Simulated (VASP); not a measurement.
# Al32H (a cell with a defect) in VASP: further runs

Runs on Al32H (a cell with a defect). Level: PBE. Tasks: single point.

Program: VASP 6.6.1. These are calculated values, not measurements. Logs are shortened: lines on timing, memory, paths and dates and some standing lists are left out, and cuts for length are marked.

## 1. The cell of the first run

The cell holds a defect, 33 atoms: a = 8.100 Å, b = 8.100 Å, c = 8.100 Å, α = 90.00°, β = 90.00°, γ = 90.00°.

## 2. Single point, PBE

Contents of INCAR:

```
SYSTEM = Al32H
ALGO = Normal
EDIFF = 1E-6
ENCUT = 520
GGA = PE
ISIF = 2
ISMEAR = 0
LASPH = .TRUE.
LCHARG = .FALSE.
LREAL = Auto
LWAVE = .FALSE.
NBANDS = 70
NELM = 60
PREC = Accurate
SIGMA = 0.05
```

Contents of KPOINTS:

```
k-points
0
G
  2 2 2
  0 0 0
```

Contents of POSCAR:

```
Al32H
1.0
    8.1000000000      0.0000000000      0.0000000000
    0.0000000000      8.1000000000      0.0000000000
    0.0000000000      0.0000000000      8.1000000000
Al H
32 1
Direct
    0.4983186420      0.0020527160      0.0007520988
    0.7470428395      0.2467927160      0.0032653086
    0.7517145679     -0.0001011111      0.2483877778
   -0.0021532099     -0.0017400000      0.0023409877
    0.2494972840      0.2495595062     -0.0004925926
    0.4979000000      0.5011787654     -0.0006069136
    0.7498717284      0.7497598765      0.0021370370
    0.2507195062      0.0020545679      0.2482327160
    0.4976104938      0.2494683951      0.2475237037
    0.7438411111      0.5013370370      0.2562091358
    0.4984680247     -0.0001013580      0.5016412346
    0.7525727160      0.2494649383      0.5025077778
    0.7518638272      0.0020474074      0.7492840741
   -0.0216676543      0.4939122222      0.0219334568
    0.2527392593      0.7515614815      0.0027712346
   -0.0030639506      0.2467362963      0.2530523457
    0.2494382716      0.5011851852      0.2478496296
    0.4995879012      0.7508651852      0.2494872840
   -0.0005295062      0.0020512346      0.5018037037
    0.2532566667      0.2467411111      0.4969891358
    0.5063387654      0.5013361728      0.4938327160
    0.7505987654      0.7508655556      0.5005516049
    0.2523323457     -0.0017353086      0.7476881481
    0.5031362963      0.2467943210      0.7467656790
    0.7522772840      0.5011808642      0.7506382716
   -0.0019495062      0.7498056790      0.2502500000
    0.0007413580      0.5011850617      0.5021843210
    0.2521358025      0.7498088889      0.4997814815
    0.0006848148      0.2495607407      0.7505254321
    0.2718537037      0.4939185185      0.7281087654
    0.5003119753      0.7497592593      0.7478934568
   -0.0025507407      0.7515558025      0.7472622222
    0.1250500000      0.5675769136      0.8749854321
```

Potentials or basis: VASP PAW PBE potentials, release 64 (Al, H).

On the command line:

```
cat potpaw_PBE.64/Al/POTCAR potpaw_PBE.64/H/POTCAR > POTCAR
mpirun -np 1 vasp_std > vasp.out
```

OUTCAR:

```text
SYSTEM = Al32H
   EDIFF = 1E-6
   ENCUT = 520
   GGA = PE
   ISIF = 2
   ISMEAR = 0
   LASPH = .TRUE.
   LREAL = Auto
   NELM = 60
   PREC = Accurate

 ion  position               nearest neighbor table
   1  0.498  0.002  0.001-   2 2.83   9 2.83   8 2.84  15 2.84   5 2.84  24 2.86  23 2.86  18 2.86
                             3 2.87   7 2.89  13 2.89  31 2.89
   2  0.747  0.247  0.003-  14 2.75   3 2.82   1 2.83   9 2.83  13 2.86   4 2.86  16 2.86  24 2.87
                             6 2.88  29 2.90  25 2.90  10 2.91
   3  0.752  1.000  0.248-   2 2.82  16 2.82   4 2.82   7 2.84  26 2.84   1 2.87  18 2.87  22 2.87
                            19 2.87   9 2.88  12 2.89  11 2.90
   4  0.998  0.998  0.002-   3 2.82  26 2.84   7 2.84   8 2.86  13 2.86  16 2.86   2 2.86  15 2.87
                            32 2.87   5 2.88  29 2.88  23 2.92
   5  0.249  0.250  1.000-   9 2.84   8 2.84   1 2.84  29 2.85  17 2.86   6 2.86   4 2.88  23 2.88
                            16 2.90  24 2.90  14 2.96  30 2.96
   6  0.498  0.501  0.999-  15 2.84  17 2.85  30 2.86  18 2.86   9 2.86   5 2.86  31 2.86   7 2.87
                            10 2.88  25 2.88   2 2.88  24 2.90
   7  0.750  0.750  0.002-  14 2.78  26 2.84   3 2.84   4 2.84  18 2.85  25 2.86   6 2.87  32 2.88
                            10 2.88  31 2.89   1 2.89  13 2.89
   8  0.251  0.002  0.248-  20 2.83   9 2.83   1 2.84  15 2.84   5 2.84  16 2.86   4 2.86  18 2.86
                            11 2.87  28 2.89  19 2.89  26 2.89
   9  0.498  0.249  0.248-   2 2.83  20 2.83   1 2.83   8 2.83   5 2.84  10 2.85  21 2.85   6 2.86
[... 32 lines left out ...]
                            21 2.88   6 2.88  24 2.88   2 2.90
  26  0.998  0.750  0.250-  14 2.78   7 2.84   4 2.84   3 2.84  22 2.85  17 2.86  27 2.87  15 2.88
                            10 2.88  28 2.88  19 2.89   8 2.89
  27  0.001  0.501  0.502-  32 2.84  25 2.85  30 2.86  22 2.86  12 2.86  29 2.86  28 2.86  26 2.87
                            10 2.88  17 2.88  16 2.88  20 2.90
  28  0.252  0.750  0.500-  30 2.78  31 2.84  23 2.84  11 2.84  18 2.85  27 2.86  17 2.87  32 2.88
                            21 2.88  26 2.88   8 2.89  19 2.89
  29  0.001  0.250  0.751-  12 2.84  19 2.84  13 2.84   5 2.85  27 2.86  25 2.86  23 2.88   4 2.88
                            20 2.90   2 2.90  30 2.96  14 2.96
  30  0.272  0.494  0.728-  33 1.78  21 2.69  20 2.75  24 2.75  28 2.78  31 2.78  27 2.86   6 2.86
                            29 2.96   5 2.96  32 3.05  15 3.05  14 3.36
  31  0.500  0.750  0.748-  30 2.78  28 2.84  11 2.84  23 2.84  22 2.85   6 2.86  25 2.87  15 2.88
                            21 2.88   7 2.89  13 2.89   1 2.89
  32  0.997  0.752  0.747-  33 2.09  22 2.83  27 2.84  25 2.84  19 2.84  13 2.84  23 2.87   4 2.87
                            28 2.88   7 2.88  15 2.93  30 3.05  14 3.05
  33  0.125  0.568  0.875-  14 1.78  30 1.78  32 2.09  15 2.09

  LATTYP: Found a simple cubic cell.
 ALAT       =     8.1000000000

  Lattice vectors:

 A1 = (   8.1000000000,   0.0000000000,   0.0000000000)
 A2 = (   0.0000000000,   8.1000000000,   0.0000000000)
 A3 = (   0.0000000000,   0.0000000000,   8.1000000000)

Analysis of symmetry for initial positions (statically):
[... 187 lines left out ...]
   IALGO  =     38    algorithm
   IMIX   =      4    mixing-type and parameters
     AMIX     =   0.40;   BMIX     =  1.00
     AMIX_MAG =   1.60;   BMIX_MAG =  1.00
  volume/ion in A,a.u.               =      16.10       108.68
  Fermi-wavevector in a.u.,A,eV,Ry     =   0.928639  1.754874 11.733269  0.862371
  Thomas-Fermi vector in A             =   2.054837
   LORBIT       =      0    0 simple, 1 ext, 2 COOP (PROOUT), +10 PAW based schemes
   GGA     = PE    functional components
   LHFCALC =     F    Hartree Fock is set to
   AEXX    =    0.0000 exact exchange contribution
   IVDW    =     0    specifies the selected vdW correction
   LEPSILON=     F    determine dielectric tensor
   LRPA    =     F    only Hartree local field effects (RPA)
 non-spin polarized calculation
 Gauss-broadening in eV      SIGMA  =   0.05
  energy-cutoff  :      520.00
  volume of cell :      531.44
 maximum number of plane-waves:     14400
   NGX = 31   NGY = 31   NGZ = 31

 number of electron      96.9999998 magnetization

 Free energy of the ion-electron system (eV)
  ---------------------------------------------------
  ext. energy  EPLUGINS =         0.00000000
  ---------------------------------------------------
  free energy    TOTEN  =      -122.35277676 eV

  energy without entropy =     -122.31790221  energy(sigma->0) =     -122.33533949

 E-fermi :   7.5846     XC(G=0): -10.1925

 val. band max:        7.5660367529   @ k =   0.0000   0.0000   0.5000
 cond. band min:       7.6104998115   @ k =   0.0000   0.0000   0.5000
 fundamental gap:      0.0444630586
 Fermi energy:         7.5845570231

 k-point     1 :       0.0000    0.0000    0.0000
  band No.  band energies     occupation
      1      -3.2501      2.00000
      2      -1.4641      2.00000
      3      -1.0086      2.00000
      4      -0.9383      2.00000
      5      -0.9289      2.00000
      6      -0.9003      2.00000
[... 493 lines left out ...]
     59      11.2608      0.00000
     60      11.2816      0.00000
 [bands above 60 left out]

------------------------ aborting loop because EDIFF is reached ----------------------------------------

  FORCE on cell =-STRESS in cart. coord.  units (eV):
  Direction    XX          YY          ZZ          XY          YZ          ZX
  --------------------------------------------------------------------------------------
  -------------------------------------------------------------------------------------
  Total        3.1776157      3.6518621      3.0934097      0.0012506      0.0003264     -1.9448150
  in kB        9.5798102     11.0095584      9.3259475      0.0037704      0.0009839     -5.8631881
  external PRESSURE =       9.9717720 kB  Pullay stress =       0.0000000 kB

 VOLUME and BASIS-vectors are now :
 -----------------------------------------------------------------------------
  energy-cutoff  :      520.00
  volume of cell :      531.44
      direct lattice vectors                 reciprocal lattice vectors
     8.100000000  0.000000000  0.000000000     0.123456790  0.000000000  0.000000000
     0.000000000  8.100000000  0.000000000     0.000000000  0.123456790  0.000000000
     0.000000000  0.000000000  8.100000000     0.000000000  0.000000000  0.123456790

 POSITION                                       TOTAL-FORCE (eV/Angst)
 -----------------------------------------------------------------------------------
      4.03638      0.01663      0.00609        -0.004863      0.028348      0.009147
      6.05105      1.99902      0.02645        -0.001262     -0.048079      0.004186
      6.08889      8.09918      2.01194        -0.004380      0.010025      0.004969
      8.08256      8.08591      0.01896         0.013358     -0.015849     -0.013883
      2.02093      2.02143      8.09601        -0.016384     -0.015965     -0.016620
      4.03299      4.05955      8.09508        -0.003922      0.015902     -0.003164
[... 25 lines left out ...]
      8.07934      6.08760      6.05282        -0.011634     -0.023614     -0.010808
      1.01291      4.59737      7.08738         0.000040      0.470620     -0.000144
 -----------------------------------------------------------------------------------
    total drift:                                0.004998      0.028016      0.002498

  FREE ENERGIE OF THE ION-ELECTRON SYSTEM (eV)
  ---------------------------------------------------
  free  energy   TOTEN  =      -122.3527767600 eV

  energy  without entropy=     -122.3179022145  energy(sigma->0) =     -122.33533949
```

stdout:

```text
POSCAR found type information on POSCAR AlH
 POSCAR found :  2 types and      33 ions
 scaLAPACK will be used
 LDA part: xc-table for (Slater+PW92), standard interpolation
 POSCAR, INCAR and KPOINTS ok, starting setup
 FFT: planning ... GRIDC
 FFT: planning ... GRID_SOFT
 FFT: planning ... GRID
 WAVECAR not read
 entering main loop
```

It took 7.4 min on 1 thread of Intel Xeon 8481C, shared host; peak memory 0.57 GiB.

What came out:

```
Free energy            : -122.3528 eV
Pressure               : 1.0 GPa
Largest force          : 0.471 eV/Å
Band gap on the k mesh : zero (an odd number of electrons rules out a gap without spin polarisation)
```

Forces on the atoms (eV/Å):
```
Al  -0.005  0.028  0.009
Al  -0.001 -0.048  0.004
Al  -0.004  0.010  0.005
Al   0.013 -0.016 -0.014
Al  -0.016 -0.016 -0.017
Al  -0.004  0.016 -0.003
Al   0.027 -0.047  0.007
Al   0.011  0.028 -0.004
Al  -0.002 -0.027 -0.001
Al   0.012  0.021 -0.012
Al   0.004  0.010 -0.005
Al   0.001 -0.027  0.002
Al   0.005  0.028 -0.010
Al   0.048 -0.038 -0.050
Al   0.012 -0.024  0.011
Al  -0.006 -0.046  0.002
Al  -0.003  0.015 -0.004
Al   0.014 -0.041  0.015
Al  -0.010  0.028  0.005
Al   0.005 -0.047 -0.001
Al  -0.013  0.021  0.011
Al  -0.014 -0.042 -0.014
Al  -0.013 -0.016  0.014
Al   0.002 -0.047 -0.004
Al   0.004  0.015  0.003
Al  -0.008 -0.049 -0.027
Al   0.002  0.014  0.004
Al   0.008 -0.048  0.028
Al   0.017 -0.017  0.016
Al  -0.049 -0.038  0.050
Al  -0.028 -0.048 -0.007
Al  -0.012 -0.024 -0.011
H    0.000  0.471  0.000
```

Levels at points of the mesh, in eV from the Fermi level:
```
           k point  band 44  band 45  band 46  band 47  band 48  band 49  band 50  band 51  band 52  band 53
(0.00, 0.00, 0.00)    -0.40    -0.35     0.46     0.47     0.48     0.48     0.55     0.60     1.02     1.29
(0.50, 0.00, 0.00)    -0.71    -0.29    -0.05    -0.05    -0.02     0.03     0.05     0.07     0.15     1.32
(0.00, 0.50, 0.00)    -0.70    -0.42    -0.09    -0.03    -0.02     0.04     0.06     0.09     0.11     1.37
(0.00, 0.00, 0.50)    -0.71    -0.29    -0.05    -0.05    -0.02     0.03     0.05     0.06     0.14     1.32
(0.50, 0.50, 0.00)    -0.98    -0.10    -0.09    -0.08    -0.05     0.76     1.08     1.08     1.15     1.17
(0.00, 0.50, 0.50)    -0.98    -0.10    -0.09    -0.08    -0.04     0.76     1.08     1.08     1.15     1.17
(0.50, 0.00, 0.50)    -0.99    -0.29    -0.08    -0.07    -0.04     0.79     1.11     1.14     1.16     1.18
(0.50, 0.50, 0.50)    -0.41    -0.41    -0.40    -0.40    -0.39    -0.38    -0.37    -0.36    -0.36    -0.36
```

Caveat: the k points lie up to 0.39 Å⁻¹ apart, too coarse for converged energies and pressures of a metal.

(Continued in part 2 of 2.)

The gap in the log of VASP goes by the Fermi energy; the results here count the filled bands.